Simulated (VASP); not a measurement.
Write the native input for VASP 6.6.1 that does the following.

| Property | Result |
| --- | --- |
| Task | single point |
| Functional | r2SCAN |
| Potentials or basis | VASP PAW PBE potentials, release 64 (Cd_sv_GW, O) |
| Cutoff | 770 eV |
| k mesh | 8 × 8 × 8 |
| Occupations | gaussian, width 0.01 eV |
| Spin | no spin polarisation |
| Dipole correction | no |
| Further INCAR settings | ALGO = Normal; EDIFF = 1e-06; NBANDS = 20 |

Crystal: CdO.

```xyz
2
Lattice="0.0000 2.3337 2.3337 2.3337 0.0000 2.3337 2.3337 2.3337 0.0000" Properties=species:S:1:pos:R:3 pbc="T T T"
Cd    0.0000    0.0000    0.0000
O     2.3337    2.3337    2.3337
```

One way to write it, as run:

POSCAR

```
CdO
1.0
    0.0000000000      2.3337310685      2.3337310685
    2.3337310685      0.0000000000      2.3337310685
    2.3337310685      2.3337310685      0.0000000000
Cd O
1 1
Direct
    0.0000000000      0.0000000000      0.0000000000
    0.5000000000      0.5000000000      0.5000000000
```

INCAR.step1

```
PREC = Accurate
ENCUT = 770
ISMEAR = 0
SIGMA = 0.01
LREAL = False
LASPH = True
NELM = 120
NBANDS = 20
GGA = PE
ALGO = Normal
EDIFF = 1E-5
LWAVE = True
LCHARG = False
GGA_COMPAT = False
```

INCAR.step2

```
PREC = Accurate
ENCUT = 770
EDIFF = 1E-6
ISMEAR = 0
SIGMA = 0.01
LREAL = False
LASPH = True
NELM = 120
ALGO = Normal
ISIF = 2
LWAVE = False
LCHARG = False
METAGGA = R2SCAN
LMIXTAU = True
NBANDS = 20
ISTART = 1
GGA_COMPAT = False
```

KPOINTS

```
Automatic mesh
0
Gamma
  8 8 8
```

Potentials or basis: VASP PAW PBE potentials, release 64 (Cd_sv_GW, O).

Launch:

```bash
$ cat potpaw_PBE.64/Cd_sv_GW/POTCAR potpaw_PBE.64/O/POTCAR > POTCAR
$ cp INCAR.step1 INCAR
$ mpirun -np 1 vasp_std > vasp.out
$ cp INCAR.step2 INCAR
$ mpirun -np 1 vasp_std > vasp.out
```

It gave:

```json
{
 "Pressure": "3.5 GPa",
 "Band gap on the k mesh": "0.15 eV (least direct gap 1.61 eV)"
}
```

Caveat: the cell stands under pressure; semilocal functionals underestimate gaps, and a narrow one can read as zero; the PAW data sets were made with another functional, which shifts forces and pressure a little.

It took 4 min on 1 thread of AMD EPYC 7R43 64-Core Processor (Zen 3), on a shared host, peak memory 0.17 GiB.
